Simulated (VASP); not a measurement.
# TePb (CsCl type) (Pm-3m) in VASP: notebook

The runs below take TePb (CsCl type) through single point, with PBE.

Program: VASP 6.6.1. These are calculated values, not measurements. Logs are shortened: lines on timing, memory, paths and dates and some standing lists are left out, and cuts for length are marked.

### 1 The cell of the first run

The structure is cubic, space group Pm-3m (No. 221). Conventional cell: a = 3.805 Å, b = 3.805 Å, c = 3.805 Å, α = 90.00°, β = 90.00°, γ = 90.00°. Within 4.3 Å of Pb (site symmetry m-3m) lie 8 Te at 3.30 Å and 6 Pb at 3.80 Å. Te (site symmetry m-3m) has 8 Pb at 3.30 Å and 6 Te at 3.80 Å within 4.3 Å.

### 2 Single point, PBE

File INCAR:

```
SYSTEM = TePb
  PREC = Accurate
  ENCUT = 520
  EDIFF = 1E-6
  ISMEAR = -1
  SIGMA = 0.1
  LREAL = .False.
  LASPH = .True.
  NELM = 100
  ALGO = Normal
  ISIF = 2
  LWAVE = .False.
  LCHARG = .False.
  GGA = PE
  NBANDS = 17
```

File KPOINTS:

```
regular mesh
0
Gamma
  11 11 11
  0 0 0
```

File POSCAR:

```
TePb
1.0
    3.8047419538      0.0000000000      0.0000000000
    0.0000000000      3.8047419538      0.0000000000
    0.0000000000      0.0000000000      3.8047419538
Pb Te
1 1
Direct
    0.0000000000      0.0000000000      0.0000000000
    0.5000000000      0.5000000000      0.5000000000
```

Potentials or basis: VASP PAW PBE potentials, release 64 (Pb_d, Te).

Run with:

```
$ cat potpaw_PBE.64/Pb_d/POTCAR potpaw_PBE.64/Te/POTCAR > POTCAR
$ mpirun -np 1 vasp_std > vasp.out
```

OUTCAR:

```text
SYSTEM = TePb
   PREC = Accurate
   ENCUT = 520
   EDIFF = 1E-6
   ISMEAR = -1
   LREAL = .False.
   LASPH = .True.
   NELM = 100
   ISIF = 2
   GGA = PE

 ion  position               nearest neighbor table
   1  0.000  0.000  0.000-   2 3.30   2 3.30   2 3.30   2 3.30   2 3.30   2 3.30   2 3.30   2 3.30

   2  0.500  0.500  0.500-   1 3.30   1 3.30   1 3.30   1 3.30   1 3.30   1 3.30   1 3.30   1 3.30

  LATTYP: Found a simple cubic cell.
 ALAT       =     3.8047419538

  Lattice vectors:

 A1 = (   3.8047419538,   0.0000000000,   0.0000000000)
 A2 = (   0.0000000000,   3.8047419538,   0.0000000000)
 A3 = (   0.0000000000,   0.0000000000,   3.8047419538)

Analysis of symmetry for initial positions (statically):
=====================================================================
 Subroutine PRICEL returns:
 Original cell was already a primitive cell.

 Routine SETGRP: Setting up the symmetry group for a
 simple cubic supercell.

 Subroutine GETGRP returns: Found 48 space group operations
 (whereof 48 operations were pure point group operations)
 out of a pool of 48 trial point group operations.

The static configuration has the point symmetry O_h .

Analysis of symmetry for dynamics (positions and initial velocities):
=====================================================================
 Subroutine PRICEL returns:
 Original cell was already a primitive cell.

 Routine SETGRP: Setting up the symmetry group for a
 simple cubic supercell.

 Subroutine GETGRP returns: Found 48 space group operations
 (whereof 48 operations were pure point group operations)
 out of a pool of 48 trial point group operations.

The dynamic configuration has the point symmetry O_h .

 Subroutine INISYM returns: Found 48 space group operations
 (whereof 48 operations are pure point group operations),
 and found     1 'primitive' translations

----------------------------------------------------------------------------------------

                                     Primitive cell

  volume of cell :      55.0777

  direct lattice vectors                    reciprocal lattice vectors
     3.804741954  0.000000000  0.000000000     0.262829914  0.000000000  0.000000000
     0.000000000  3.804741954  0.000000000     0.000000000  0.262829914  0.000000000
     0.000000000  0.000000000  3.804741954     0.000000000  0.000000000  0.262829914

  length of vectors
     3.804741954  3.804741954  3.804741954     0.262829914  0.262829914  0.262829914

  position of ions in fractional coordinates (direct lattice)
     0.000000000  0.000000000  0.000000000
     0.500000000  0.500000000  0.500000000

  ion indices of the primitive-cell ions
   primitive index   ion index
                 1           1
                 2           2

----------------------------------------------------------------------------------------

 KPOINTS: regular mesh

Automatic generation of k-mesh.
 Grid dimensions read from file:
 generate k-points for:   11   11   11

 Generating k-lattice:

  Cartesian coordinates                     Fractional coordinates (reciprocal lattice)
     0.023893629  0.000000000  0.000000000     0.090909091  0.000000000  0.000000000
     0.000000000  0.023893629  0.000000000     0.000000000  0.090909091  0.000000000
     0.000000000  0.000000000  0.023893629     0.000000000  0.000000000  0.090909091

  Length of vectors
     0.023893629  0.023893629  0.023893629

  Shift w.r.t. Gamma in fractional coordinates (k-lattice)
     0.000000000  0.000000000  0.000000000

 Subroutine IBZKPT returns following result:
 ===========================================

 Found     56 irreducible k-points:

 Following reciprocal coordinates:
            Coordinates               Weight
  0.000000  0.000000  0.000000      1.000000
  0.090909  0.000000  0.000000      6.000000
  0.181818  0.000000  0.000000      6.000000
  0.272727  0.000000  0.000000      6.000000
  0.363636  0.000000  0.000000      6.000000
  0.454545  0.000000  0.000000      6.000000
[... 16 lines left out ...]
  0.181818  0.090909  0.090909     24.000000
  0.272727  0.090909  0.090909     24.000000
 [... further k-points ...]
   k-points           NKPTS =     56   k-points in BZ     NKDIM =     56   number of bands    NBANDS=     17
   number of dos      NEDOS =    301   number of ions     NIONS =      2
   total plane-waves  NPLWV =  21952
   dimension x,y,z NGX =    28 NGY =   28 NGZ =   28
   dimension x,y,z NGXF=    56 NGYF=   56 NGZF=   56
   ions per type =               1   1
   NGX,Y,Z   is equivalent  to a cutoff of  12.23, 12.23, 12.23 a.u.
   NGXF,Y,Z  is equivalent  to a cutoff of  24.47, 24.47, 24.47 a.u.
 SYSTEM =  TePb
   PREC   = accura    normal or accurate (medium, high low for compatibility)
   ISTART =      0    job   : 0-new  1-cont  2-samecut
   ICHARG =      2    charge: 1-file 2-atom 10-const
   ISPIN  =      1    spin polarized calculation?
   LNONCOLLINEAR =      F non collinear calculations
   LSORBIT =      F    spin-orbit coupling
   LASPH  =      T    aspherical Exc in radial PAW
   ENCUT  =  520.0 eV  38.22 Ry    6.18 a.u.   7.07  7.07  7.07*2*pi/ulx,y,z
   NELM   =    100;   NELMIN=  2; NELMDL= -5     # of ELM steps
   EDIFF  = 0.1E-05   stopping-criterion for ELM
   LREAL  =      F    real-space projection
   EDIFFG = 0.1E-04   stopping-criterion for IOM
   NSW    =      0    number of steps for IOM
   IBRION =     -1    ionic relax: 0-MD 1-quasi-New 2-CG
   NFREE  =      0    steps in history (QN), initial steepest desc. (CG)
   ISIF   =      2    stress and relaxation
   ISYM   =      2    0-nonsym 1-usesym 2-fastsym
   POTIM  = 0.5000    time-step for ionic-motion
   TEBEG  =    0.0;   TEEND  =   0.0 temperature during run
   PSTRESS=    0.0 pullay stress
   NELECT =      20.0000    total number of electrons
   NUPDOWN=      -1.0000    fix difference up-down
   EMIN   =  10.00;   EMAX   =-10.00  energy-range for DOS
   EFERMI =   0.00;   METHOD = LEGACY
   ISMEAR =    -1;   SIGMA  =   0.10  broadening in eV -4-tet -1-fermi 0-gaus
   EFERMI_NEDOS =   21; number of points for ismear=-14 and -15
   IALGO  =     38    algorithm
   IMIX   =      4    mixing-type and parameters
     AMIX     =   0.40;   BMIX     =  1.00
     AMIX_MAG =   1.60;   BMIX_MAG =  1.00
  volume/ion in A,a.u.               =      27.54       185.84
  Fermi-wavevector in a.u.,A,eV,Ry     =   1.167955  2.207116 18.559979  1.364120
  Thomas-Fermi vector in A             =   2.304449
   LORBIT       =      0    0 simple, 1 ext, 2 COOP (PROOUT), +10 PAW based schemes
   GGA     = PE    functional components
   LHFCALC =     F    Hartree Fock is set to
   AEXX    =    0.0000 exact exchange contribution
   IVDW    =     0    specifies the selected vdW correction
   LEPSILON=     F    determine dielectric tensor
   LRPA    =     F    only Hartree local field effects (RPA)
 non-spin polarized calculation
  energy-cutoff  :      520.00
  volume of cell :       55.08
 maximum number of plane-waves:      1503
   NGX = 15   NGY = 15   NGZ = 15

 number of electron      20.0000000 magnetization

 Free energy of the ion-electron system (eV)
  ---------------------------------------------------
  ext. energy  EPLUGINS =         0.00000000
  ---------------------------------------------------
  free energy    TOTEN  =        -6.88802879 eV

  energy without entropy =       -6.84539254  energy(sigma->0) =       -6.86671066

 E-fermi :   8.1640     XC(G=0): -10.4001

 val. band max:        8.1339172956   @ k =   0.2727   0.1818   0.0909
 cond. band min:       8.2255683390   @ k =   0.2727   0.0909   0.0909
 fundamental gap:      0.0916510433
 Fermi energy:         8.1639634587

 k-point     1 :       0.0000    0.0000    0.0000
  band No.  band energies     occupation
      1      -8.8876      2.00000
      2      -8.8876      2.00000
      3      -8.7539      2.00000
      4      -8.7539      2.00000
      5      -8.7539      2.00000
      6      -5.0219      2.00000
[... 9 lines left out ...]
     16      19.9262      0.00000
     17      19.9300      0.00000

 k-point     2 :       0.0909    0.0000    0.0000
  band No.  band energies     occupation
      1      -8.8870      2.00000
      2      -8.8784      2.00000
      3      -8.7576      2.00000
      4      -8.7576      2.00000
      5      -8.7536      2.00000
      6      -4.9419      2.00000
[... 9 lines left out ...]
     16      19.1715      0.00000
     17      19.2113      0.00000

 k-point     3 :       0.1818    0.0000    0.0000
  band No.  band energies     occupation
      1      -8.8855      2.00000
      2      -8.8539      2.00000
      3      -8.7678      2.00000
      4      -8.7678      2.00000
      5      -8.7529      2.00000
      6      -4.7044      2.00000
[... 9 lines left out ...]
     16      17.9307      0.00000
     17      19.0554      0.00000

 k-point     4 :       0.2727    0.0000    0.0000
  band No.  band energies     occupation
      1      -8.8835      2.00000
      2      -8.8220      2.00000
      3      -8.7810      2.00000
      4      -8.7810      2.00000
      5      -8.7520      2.00000
      6      -4.3216      2.00000
[... 9 lines left out ...]
     16      16.8060      0.00000
     17      19.3479      0.00000
[... 343 lines left out ...]
      1      -8.8729      2.00000
      2      -8.8729      2.00000
      3      -8.7631      2.00000
      4      -8.7606      2.00000
      5      -8.7606      2.00000
      6      -4.7816      2.00000
[... 9 lines left out ...]
     16      18.4451      0.00000
     17      18.4451      0.00000

 k-point    23 :       0.1818    0.0909    0.0909
  band No.  band energies     occupation
      1      -8.8714      2.00000
      2      -8.8480      2.00000
      3      -8.7740      2.00000
      4      -8.7710      2.00000
      5      -8.7601      2.00000
      6      -4.5446      2.00000
[... 9 lines left out ...]
     16      17.9319      0.00000
     17      18.1916      0.00000

 k-point    24 :       0.2727    0.0909    0.0909
  band No.  band energies     occupation
      1      -8.8695      2.00000
      2      -8.8157      2.00000
      3      -8.7886      2.00000
      4      -8.7846      2.00000
      5      -8.7589      2.00000
      6      -4.1639      2.00000
[... 9 lines left out ...]
     16      17.5195      0.00000
     17      17.6107      0.00000

 [... further k-points ...]

------------------------ aborting loop because EDIFF is reached ----------------------------------------

  FORCE on cell =-STRESS in cart. coord.  units (eV):
  Direction    XX          YY          ZZ          XY          YZ          ZX
  --------------------------------------------------------------------------------------
  -------------------------------------------------------------------------------------
  Total        2.7958010      2.7958010      2.7958010     -0.0000000     -0.0000000     -0.0000000
  in kB       81.3282106     81.3282106     81.3282106     -0.0000000     -0.0000000     -0.0000000
  external PRESSURE =      81.3282106 kB  Pullay stress =       0.0000000 kB

 VOLUME and BASIS-vectors are now :
 -----------------------------------------------------------------------------
  energy-cutoff  :      520.00
  volume of cell :       55.08
      direct lattice vectors                 reciprocal lattice vectors
     3.804741954  0.000000000  0.000000000     0.262829914  0.000000000  0.000000000
     0.000000000  3.804741954  0.000000000     0.000000000  0.262829914  0.000000000
     0.000000000  0.000000000  3.804741954     0.000000000  0.000000000  0.262829914

 POSITION                                       TOTAL-FORCE (eV/Angst)
 -----------------------------------------------------------------------------------
      0.00000      0.00000      0.00000         0.000000      0.000000      0.000000
      1.90237      1.90237      1.90237         0.000000      0.000000      0.000000
 -----------------------------------------------------------------------------------
    total drift:                               -0.000000      0.000000     -0.000000

  FREE ENERGIE OF THE ION-ELECTRON SYSTEM (eV)
  ---------------------------------------------------
  free  energy   TOTEN  =        -6.8880287891 eV

  energy  without entropy=       -6.8453925399  energy(sigma->0) =       -6.86671066
```

Wall time 43 s (1 thread of Intel Xeon Platinum 8259CL at 2.50GHz (Skylake/Cascade Lake), shared host); peak memory 0.19 GiB.

What came out:

| Property | Result |
| --- | --- |
| Free energy | -6.8880 eV |
| Pressure | 8.1 GPa |
| Band gap on the k mesh | zero (bands 10 and 11 overlap by 1.52 eV) |

Levels at points of the mesh, in eV from the Fermi level:
| k point | band 8 | band 9 | band 10 | band 11 | band 12 | band 13 |
| --- | --- | --- | --- | --- | --- | --- |
| (0.00, 0.00, 0.00) | -1.87 | -1.87 | -1.87 | 3.85 | 3.85 | 6.39 |

Caveat: the cell stands under pressure; spin-orbit coupling is left out, which moves the levels of the heavy elements.

(Part 1 of 2 ends here.)

The gap in the log of VASP goes by the Fermi energy; the results here count the filled bands.